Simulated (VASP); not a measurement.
Input of a VASP 6.6.1 run:

Contents of INCAR:

```
PREC = Accurate ; ENCUT = 520
EDIFF = 1E-6 ; ISMEAR = 0
SIGMA = 0.02 ; LREAL = False
LASPH = True ; NELM = 100
ALGO = Normal ; ISIF = 2
LWAVE = False ; LCHARG = True
LDIPOL = True ; IDIPOL = 3
DIPOL = 0.5 0.5 0.500 ; GGA = PE
IVDW = 12 ; LELF = True
LVHAR = True ; LVACPOTAV = True
NBANDS = 20
```

File KPOINTS:

```
regular mesh
0
Gamma
  12 12 1
```

POSCAR

```
WS2
1.0
    3.2230000000      0.0000000000      0.0000000000
   -1.6115000000      2.7911998764      0.0000000000
    0.0000000000      0.0000000000     32.2910878415
S W
2 1
Direct
    0.3333333333      0.6666666667      0.4473909859
    0.3333333333      0.6666666667      0.5526212592
    0.6666666667      0.3333333333      0.5000061200
```

Potentials or basis: VASP PAW PBE potentials, release 64 (S, W_sv).

Launch:

```bash
$ cat potpaw_PBE.64/S/POTCAR potpaw_PBE.64/W_sv/POTCAR > POTCAR
$ mpirun -np 1 vasp_std > vasp.out
```

Q: Predict the ionisation potential of the upper face.

A: 5.58 eV.

Q: Predict the dispersion energy per atom.

A: -0.289 eV.

Q: Estimate the largest force.

A: 2.343 eV/Å.

Q: Estimate the band gap on the k mesh.

A: 1.56 eV (least direct gap 1.95 eV).

Forces on the atoms (eV/Å):
```
S    0.000  0.000  2.343
S    0.000  0.000 -2.343
W    0.000  0.000  0.000
```

Caveat: spin-orbit coupling is left out, which moves the levels of the heavy elements.

Time and hardware: the PBE+D3(BJ) single point behind this (3 atoms in its input) took 2.5 min (wall time) on one MPI rank of AMD EPYC 7R13 (Zen 3). The host was shared with other jobs, which can slow a run.
